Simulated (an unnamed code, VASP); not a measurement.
**One calculation of TiSn2, two programs**

```
Ti Sn
1.0
    -1.81200    1.81200    4.91417
     1.81200   -1.81200    4.91417
     1.81200    1.81200   -4.91417
Ti Sn
1 2
Direct
  0.00000 0.00000 0.00000
  0.65655 0.65655 0.00000
  0.34345 0.34345 0.00000
```

Alike in both runs: functional PBE; k mesh 6 × 6 × 6; occupations gaussian, width 0.1 eV; no spin polarisation.

The unnamed code relaxed the structure, and its values are those at the end. VASP's run is a single point on that final structure, the one shown.

```csv
,VASP,unnamed code
version,VASP 6.6.1,unnamed code
potentials or method,"VASP PAW PBE potentials, release 64 (Ti_sv, Sn_d)","scalar-relativistic, plane waves, PAW"
plane-wave cutoff (eV),520,420
valence electrons in the cell,40,40
```

```csv
,VASP,unnamed code,unnamed code less VASP
gap on the k mesh at the Fermi level (eV),none,none,-
pressure (GPa),-0.1,-0.1,+0.02
rms of the force components (eV/Å),0.003,0.003,+0.0006
```

A gap of «none» marks a metal or a gap that the smearing closes. With one functional, cell and mesh, what is left measures potentials, basis and numerics.

The k mesh is coarse, so the values compare programs but aren't converged.

Cost of the runs:

|  | unnamed code | VASP |
| --- | --- | --- |
| wall time | 55 s | not given |
| run on | 1 thread | 1 core |
| processor | Arm Neoverse V2 | Intel Xeon 6975P-C (Granite Rapids) |
| launch command | `dft run input.yaml --threads 1 --pin off --max-ram 2560MiB --backend cpu --events-out ev --progress --plain --runs-dir out` | `mpirun -np 1 vasp_std > vasp.out` |

Each run was timed once on a host shared with other jobs, which can slow it. The unnamed code's time covers its whole relaxation, of 16 steps. The unnamed code was a development build. These times show the scale of the cost.
